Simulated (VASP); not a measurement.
Ca3ZrN3: single point with PBE

Crystal: Ca3ZrN3.

```
CELL_PARAMETERS angstrom
4.79483 0.00000 0.00000
0.00000 4.79483 0.00000
0.00000 0.00000 4.79483
ATOMIC_POSITIONS crystal
Ca 0.00000 0.50000 0.50000
Ca 0.50000 0.00000 0.50000
Ca 0.50000 0.50000 0.00000
Zr 0.00000 0.00000 0.00000
N 0.50000 0.00000 0.00000
N 0.00000 0.50000 0.00000
N 0.00000 0.00000 0.50000
```

```
Program                : VASP 6.6.1
Task                   : single point
Functional             : PBE
Potentials or basis    : VASP PAW PBE potentials, release 64 (Ca_sv, Zr_sv, N)
Cutoff                 : 520 eV
k mesh                 : 4 × 4 × 4
Occupations            : gaussian, width 0.2 eV
Spin                   : no spin polarisation
Dipole correction      : no
Further INCAR settings : ALGO = Normal; EDIFF = 1e-07; NBANDS = 38
```

The pressure is 0.5 GPa and the band gap on the k mesh is zero (an odd number of electrons rules out a gap without spin polarisation).

Levels at points of the mesh, in eV from the Fermi level:
```csv
k point,band 25,band 26,band 27,band 28,band 29,band 30,band 31,band 32
"(0.00, 0.00, 0.00)",-0.77,-0.77,-0.56,-0.56,-0.56,0.04,0.04,0.04
"(0.50, 0.00, 0.00)",-1.90,-1.90,-0.83,-0.83,-0.24,0.47,2.39,2.59
"(0.50, 0.50, 0.00)",-2.05,-2.05,-1.99,-1.76,0.57,2.22,2.86,2.86
"(0.50, 0.50, 0.50)",-3.27,-1.92,-1.92,-1.92,1.19,2.52,2.52,2.52
```

Run time: 32 s on 1 thread of AMD EPYC 9R45 96-Core Processor (Zen 5) (shared host), peak memory 0.19 GiB.

Caveat: an odd number of electrons without spin polarisation forces a metal; a magnetic or distorted state may lie lower.
